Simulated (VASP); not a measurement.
# HfB (Fm-3m) in VASP: single point with PBEsol

Aim: the single point of HfB with PBEsol.

Everything below comes from runs of VASP 6.6.1. Logs are shortened: lines on timing, memory, paths and dates and some standing lists are left out, and cuts for length are marked.

## 1. The cell of the first run

It takes space group Fm-3m (No. 225, cubic). Conventional cell: a = 4.814 Å, b = 4.814 Å, c = 4.814 Å, α = 90.00°, β = 90.00°, γ = 90.00°. Hf (site symmetry m-3m) has 6 B at 2.41 Å within 3.2 Å. B (site symmetry m-3m) has 6 Hf at 2.41 Å within 3.2 Å.

## 2. Single point, PBEsol (13.94 Å³/atom)

File INCAR:

```
SYSTEM = HfB
PREC = Accurate
ENCUT = 500
EDIFF = 1E-6
ISMEAR = 0
SIGMA = 0.05
LREAL = .FALSE.
LASPH = .TRUE.
NELM = 120
ALGO = Normal
ISIF = 2
LWAVE = .FALSE.
LCHARG = .TRUE.
GGA = PS
LELF = .TRUE.
LVHAR = .TRUE.
NBANDS = 14
GGA_COMPAT = .FALSE.
```

File KPOINTS:

```
regular mesh
0
G
  12 12 12
  0 0 0
```

File POSCAR:

```
HfB
1.0
    0.0000000000      2.4069027940      2.4069027940
    2.4069027940      0.0000000000      2.4069027940
    2.4069027940      2.4069027940      0.0000000000
Hf B
1 1
Direct
    0.5000000000      0.5000000000      0.5000000000
    0.0000000000      0.0000000000      0.0000000000
```

Potentials or basis: VASP PAW PBE potentials, release 64 (Hf_pv, B).

On the command line:

```bash
cat potpaw_PBE.64/Hf_pv/POTCAR potpaw_PBE.64/B/POTCAR > POTCAR
mpirun -np 1 vasp_std > vasp.out
```

OUTCAR:

```text
SYSTEM = HfB
   PREC = Accurate
   ENCUT = 500
   EDIFF = 1E-6
   ISMEAR = 0
   LREAL = .FALSE.
   LASPH = .TRUE.
   NELM = 120
   ISIF = 2
   GGA = PS

 ion  position               nearest neighbor table
   1  0.500  0.500  0.500-   2 2.41   2 2.41   2 2.41   2 2.41   2 2.41   2 2.41
   2  0.000  0.000  0.000-   1 2.41   1 2.41   1 2.41   1 2.41   1 2.41   1 2.41

  LATTYP: Found a face centered cubic cell.
 ALAT       =     4.8138055880

  Lattice vectors:

 A1 = (   0.0000000000,   2.4069027940,   2.4069027940)
 A2 = (   2.4069027940,   0.0000000000,   2.4069027940)
 A3 = (   2.4069027940,   2.4069027940,   0.0000000000)

Analysis of symmetry for initial positions (statically):
=====================================================================
 Subroutine PRICEL returns:
 Original cell was already a primitive cell.

 Routine SETGRP: Setting up the symmetry group for a
 face centered cubic supercell.

 Subroutine GETGRP returns: Found 48 space group operations
 (whereof 48 operations were pure point group operations)
 out of a pool of 48 trial point group operations.

The static configuration has the point symmetry O_h .

Analysis of symmetry for dynamics (positions and initial velocities):
=====================================================================
 Subroutine PRICEL returns:
 Original cell was already a primitive cell.

 Routine SETGRP: Setting up the symmetry group for a
 face centered cubic supercell.

 Subroutine GETGRP returns: Found 48 space group operations
 (whereof 48 operations were pure point group operations)
 out of a pool of 48 trial point group operations.

The dynamic configuration has the point symmetry O_h .

 Subroutine INISYM returns: Found 48 space group operations
 (whereof 48 operations are pure point group operations),
 and found     1 'primitive' translations

----------------------------------------------------------------------------------------

                                     Primitive cell

  volume of cell :      27.8872

  direct lattice vectors                    reciprocal lattice vectors
     0.000000000  2.406902794  2.406902794    -0.207735851  0.207735851  0.207735851
     2.406902794  0.000000000  2.406902794     0.207735851 -0.207735851  0.207735851
     2.406902794  2.406902794  0.000000000     0.207735851  0.207735851 -0.207735851

  length of vectors
     3.403874575  3.403874575  3.403874575     0.359809048  0.359809048  0.359809048

  position of ions in fractional coordinates (direct lattice)
     0.500000000  0.500000000  0.500000000
     0.000000000  0.000000000  0.000000000

  ion indices of the primitive-cell ions
   primitive index   ion index
                 1           1
                 2           2

----------------------------------------------------------------------------------------

 KPOINTS: regular mesh

Automatic generation of k-mesh.
 Grid dimensions read from file:
 generate k-points for:   12   12   12

 Generating k-lattice:

  Cartesian coordinates                     Fractional coordinates (reciprocal lattice)
    -0.017311321  0.017311321  0.017311321     0.083333333  0.000000000  0.000000000
     0.017311321 -0.017311321  0.017311321     0.000000000  0.083333333  0.000000000
     0.017311321  0.017311321 -0.017311321     0.000000000  0.000000000  0.083333333

  Length of vectors
     0.029984087  0.029984087  0.029984087

  Shift w.r.t. Gamma in fractional coordinates (k-lattice)
     0.000000000  0.000000000  0.000000000

 Subroutine IBZKPT returns following result:
 ===========================================

 Found     72 irreducible k-points:

 Following reciprocal coordinates:
            Coordinates               Weight
  0.000000  0.000000  0.000000      1.000000
  0.083333  0.000000  0.000000      8.000000
  0.166667  0.000000  0.000000      8.000000
  0.250000  0.000000  0.000000      8.000000
  0.333333  0.000000  0.000000      8.000000
  0.416667  0.000000  0.000000      8.000000
[... 16 lines left out ...]
  0.500000  0.166667  0.000000     24.000000
 -0.416667  0.166667  0.000000     24.000000
 [... further k-points ...]
   k-points           NKPTS =     72   k-points in BZ     NKDIM =     72   number of bands    NBANDS=     14
   number of dos      NEDOS =    301   number of ions     NIONS =      2
   total plane-waves  NPLWV =  21952
   dimension x,y,z NGX =    28 NGY =   28 NGZ =   28
   dimension x,y,z NGXF=    56 NGYF=   56 NGZF=   56
   ions per type =               1   1
   NGX,Y,Z   is equivalent  to a cutoff of  13.68, 13.68, 13.68 a.u.
   NGXF,Y,Z  is equivalent  to a cutoff of  27.35, 27.35, 27.35 a.u.
 SYSTEM =  HfB
   PREC   = accura    normal or accurate (medium, high low for compatibility)
   ISTART =      0    job   : 0-new  1-cont  2-samecut
   ICHARG =      2    charge: 1-file 2-atom 10-const
   ISPIN  =      1    spin polarized calculation?
   LNONCOLLINEAR =      F non collinear calculations
   LSORBIT =      F    spin-orbit coupling
   LASPH  =      T    aspherical Exc in radial PAW
   ENCUT  =  500.0 eV  36.75 Ry    6.06 a.u.   6.21  6.21  6.21*2*pi/ulx,y,z
   NELM   =    120;   NELMIN=  2; NELMDL= -5     # of ELM steps
   EDIFF  = 0.1E-05   stopping-criterion for ELM
   LREAL  =      F    real-space projection
   EDIFFG = 0.1E-04   stopping-criterion for IOM
   NSW    =      0    number of steps for IOM
   IBRION =     -1    ionic relax: 0-MD 1-quasi-New 2-CG
   NFREE  =      0    steps in history (QN), initial steepest desc. (CG)
   ISIF   =      2    stress and relaxation
   ISYM   =      2    0-nonsym 1-usesym 2-fastsym
   POTIM  = 0.5000    time-step for ionic-motion
   TEBEG  =    0.0;   TEEND  =   0.0 temperature during run
   PSTRESS=    0.0 pullay stress
   NELECT =      13.0000    total number of electrons
   NUPDOWN=      -1.0000    fix difference up-down
   EMIN   =  10.00;   EMAX   =-10.00  energy-range for DOS
   EFERMI =   0.00;   METHOD = LEGACY
   ISMEAR =     0;   SIGMA  =   0.05  broadening in eV -4-tet -1-fermi 0-gaus
   EFERMI_NEDOS =   21; number of points for ismear=-14 and -15
   IALGO  =     38    algorithm
   IMIX   =      4    mixing-type and parameters
     AMIX     =   0.40;   BMIX     =  1.00
     AMIX_MAG =   1.60;   BMIX_MAG =  1.00
  volume/ion in A,a.u.               =      13.94        94.10
  Fermi-wavevector in a.u.,A,eV,Ry     =   1.269368  2.398757 21.922986  1.611294
  Thomas-Fermi vector in A             =   2.402413
   LORBIT       =      0    0 simple, 1 ext, 2 COOP (PROOUT), +10 PAW based schemes
   GGA     = PS    functional components
   LHFCALC =     F    Hartree Fock is set to
   AEXX    =    0.0000 exact exchange contribution
   IVDW    =     0    specifies the selected vdW correction
   LEPSILON=     F    determine dielectric tensor
   LRPA    =     F    only Hartree local field effects (RPA)
 non-spin polarized calculation
 Gauss-broadening in eV      SIGMA  =   0.05
  energy-cutoff  :      500.00
  volume of cell :       27.89
 maximum number of plane-waves:       725
 NGX is ok and might be reduce to    28

 number of electron      13.0000000 magnetization

 Free energy of the ion-electron system (eV)
  ---------------------------------------------------
  ext. energy  EPLUGINS =         0.00000000
  ---------------------------------------------------
  free energy    TOTEN  =       -18.41010966 eV

  energy without entropy =      -18.40915609  energy(sigma->0) =      -18.40963288

 E-fermi :   4.2635     XC(G=0): -11.8279

 val. band max:        4.2584509947   @ k =   0.2500   0.0833   0.0000
 cond. band min:       4.2648353396   @ k =   0.2500   0.0000   0.0000
 fundamental gap:      0.0063843449
 Fermi energy:         4.2635042852

 k-point     1 :       0.0000    0.0000    0.0000
  band No.  band energies     occupation
      1     -24.6617      2.00000
      2     -24.6617      2.00000
      3     -24.6617      2.00000
      4      -4.9192      2.00000
      5       6.2563      0.00000
      6       6.2563      0.00000
      7       6.2563      0.00000
      8       7.8828      0.00000
      9       7.8828      0.00000
     10       7.8828      0.00000
     11       7.9720      0.00000
     12       7.9720      0.00000
     13      15.4126      0.00000
     14      15.4475      0.00000

 k-point     2 :       0.0833    0.0000    0.0000
  band No.  band energies     occupation
      1     -24.6943      2.00000
      2     -24.6652      2.00000
      3     -24.6652      2.00000
      4      -4.7462      2.00000
      5       5.6434      0.00000
      6       6.0724      0.00000
      7       6.0724      0.00000
      8       6.9272      0.00000
      9       6.9272      0.00000
     10       8.1723      0.00000
     11       9.4616      0.00000
     12       9.4616      0.00000
     13      15.6940      0.00000
     14      15.8522      0.00000

 k-point     3 :       0.1667    0.0000    0.0000
  band No.  band energies     occupation
      1     -24.7824      2.00000
      2     -24.6749      2.00000
      3     -24.6749      2.00000
      4      -4.2465      2.00000
      5       4.4857      0.00000
      6       5.1524      0.00000
      7       5.1524      0.00000
      8       7.1524      0.00000
      9       7.1524      0.00000
     10       8.5297      0.00000
     11      11.1793      0.00000
     12      11.1793      0.00000
     13      16.2355      0.00000
     14      16.9846      0.00000
[... 324 lines left out ...]
 k-point    23 :       0.5000    0.1667    0.0000
  band No.  band energies     occupation
      1     -25.0784      2.00000
      2     -24.7844      2.00000
      3     -24.7431      2.00000
      4      -0.9997      2.00000
      5       0.6872      2.00000
      6       3.0693      2.00000
      7       3.6067      2.00000
      8       8.3206      0.00000
      9      10.1486      0.00000
     10      10.6790      0.00000
     11      13.8133      0.00000
     12      14.4081      0.00000
     13      16.3217      0.00000
     14      17.9434      0.00000

 k-point    24 :      -0.4167    0.1667    0.0000
  band No.  band energies     occupation
      1     -25.0827      2.00000
      2     -24.8005      2.00000
      3     -24.7318      2.00000
      4      -0.6063      2.00000
      5       0.3017      2.00000
      6       3.0726      2.00000
      7       3.3781      2.00000
      8       9.3250      0.00000
      9       9.6161      0.00000
     10      10.3054      0.00000
     11      13.9774      0.00000
     12      14.6849      0.00000
     13      15.8842      0.00000
     14      18.4870      0.00000

 [... further k-points ...]

------------------------ aborting loop because EDIFF is reached ----------------------------------------

  FORCE on cell =-STRESS in cart. coord.  units (eV):
  Direction    XX          YY          ZZ          XY          YZ          ZX
  --------------------------------------------------------------------------------------
  -------------------------------------------------------------------------------------
  Total       -0.4584026     -0.4584026     -0.4584026      0.0000000     -0.0000000      0.0000000
  in kB      -26.3361337    -26.3361337    -26.3361337      0.0000000     -0.0000000      0.0000000
  external PRESSURE =     -26.3361337 kB  Pullay stress =       0.0000000 kB

 VOLUME and BASIS-vectors are now :
 -----------------------------------------------------------------------------
  energy-cutoff  :      500.00
  volume of cell :       27.89
      direct lattice vectors                 reciprocal lattice vectors
     0.000000000  2.406902794  2.406902794    -0.207735851  0.207735851  0.207735851
     2.406902794  0.000000000  2.406902794     0.207735851 -0.207735851  0.207735851
     2.406902794  2.406902794  0.000000000     0.207735851  0.207735851 -0.207735851

 POSITION                                       TOTAL-FORCE (eV/Angst)
 -----------------------------------------------------------------------------------
      2.40690      2.40690      2.40690        -0.000000      0.000000      0.000000
      0.00000      0.00000      0.00000         0.000000     -0.000000     -0.000000
 -----------------------------------------------------------------------------------
    total drift:                                0.000000      0.000000      0.000000

  FREE ENERGIE OF THE ION-ELECTRON SYSTEM (eV)
  ---------------------------------------------------
  free  energy   TOTEN  =       -18.4101096613 eV

  energy  without entropy=      -18.4091560943  energy(sigma->0) =      -18.40963288
```

It took 28 s on 1 thread of Intel Xeon 8481C, shared host; peak memory 0.17 GiB.

What came out:

| Property | Result |
| --- | --- |
| Free energy | -18.4101 eV |
| Pressure | -2.6 GPa |
| Band gap on the k mesh | zero (an odd number of electrons rules out a gap without spin polarisation) |

Caveat: the PAW data sets were made with another functional, which shifts forces and pressure a little; spin-orbit coupling is left out, which moves the levels of the heavy elements; an odd number of electrons without spin polarisation forces a metal; a magnetic or distorted state may lie lower.
